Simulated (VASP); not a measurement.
Mg3F8 (a cell with a defect), 11 atoms in the cell. The cell holds a defect, 11 atoms: a = 4.675 Å, b = 4.675 Å, c = 6.102 Å, α = 90.00°, β = 90.00°, γ = 90.00°. 

| Property | Result |
| --- | --- |
| Program | VASP 6.6.1 |
| Task | single point |
| Functional | PBE |
| Potentials or basis | VASP PAW PBE potentials, release 64 (Mg, F) |
| Cutoff | 520 eV |
| k mesh | 3 × 3 × 2 |
| Occupations | fermi-dirac, width 0.05 eV |
| Spin | no spin polarisation |
| Dipole correction | no |
| Further INCAR settings | ALGO = Normal; EDIFF = 1e-06; NBANDS = 42 |

Potentials or basis: VASP PAW PBE potentials, release 64 (Mg, F).

The run is started by

```console
$ cat potpaw_PBE.64/Mg/POTCAR potpaw_PBE.64/F/POTCAR > POTCAR
$ mpirun -np 1 vasp_std > vasp.out
```

Hardware: 1 thread of Intel(R) Xeon(R) Processor (Emerald Rapids), with other jobs on the host.

Question: Estimate the wall time of this run.

Answer: Run time: 3 min on 1 thread of Intel(R) Xeon(R) Processor (Emerald Rapids), on a shared host, peak memory 0.24 GiB. Counts: scf iterations 26, k points 10.
